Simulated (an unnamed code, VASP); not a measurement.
# SiNi in VASP and in the unnamed code

```
Ni Si
1.0
     3.00049    0.00000    0.00000
     0.00000    3.34466    0.00000
     0.00000    0.00000    4.76918
Ni Si
2 2
Cartesian
  1.5002 1.6723 1.6334
  0.0000 0.0000 3.1358
  1.5002 1.6723 4.0211
  0.0000 0.0000 0.7481
```

Change from the starting cell: volume scaled by 1.06.

Alike in both runs: task single point; functional PBEsol; k mesh 9 × 8 × 6; occupations fermi-dirac, width 0.05 eV; collinear spin.

|  | VASP | unnamed code |
| --- | --- | --- |
| version | VASP 6.6.1 | unnamed code |
| potentials or method | VASP PAW PBE potentials, release 64 (Ni, Si), cutoff 520 eV | all-electron LAPW, scalar-relativistic |

|  | VASP | unnamed code | unnamed code less VASP |
| --- | --- | --- | --- |
| gap on the k mesh at the Fermi level (eV) | none | none | - |
| pressure (GPa) | -9.9 | -10.2 | -0.28 |
| traceless stress, the component that is largest in VASP (GPa) | -2.34 | -2.56 | -0.225 |
| rms of the force components (eV/Å) | 0.087 | 0.089 | +0.0026 |
| net moment per atom (μB) | 0.00 | 0.00 | 0.000 |

VASP's potentials were made for PBE, not for PBEsol. Atom by atom the forces differ by 0.003 eV/Å (rms over components). A gap of «none» marks a metal or a gap that the smearing closes. The unnamed code ran all-electron here, and VASP with PAW potentials.

Run times:

- unnamed code: 30 s of wall time on 4 threads of an Intel Xeon Platinum 8375C (Ice Lake), started by `dft run input.yaml --threads 4 --pin off --max-ram 12288MiB --backend cpu --events-out ev --progress --plain --runs-dir out`.

Each time is that of a single run on a host shared with other jobs, which can slow it. A time includes anything else that the run computed. The unnamed code was a development build.
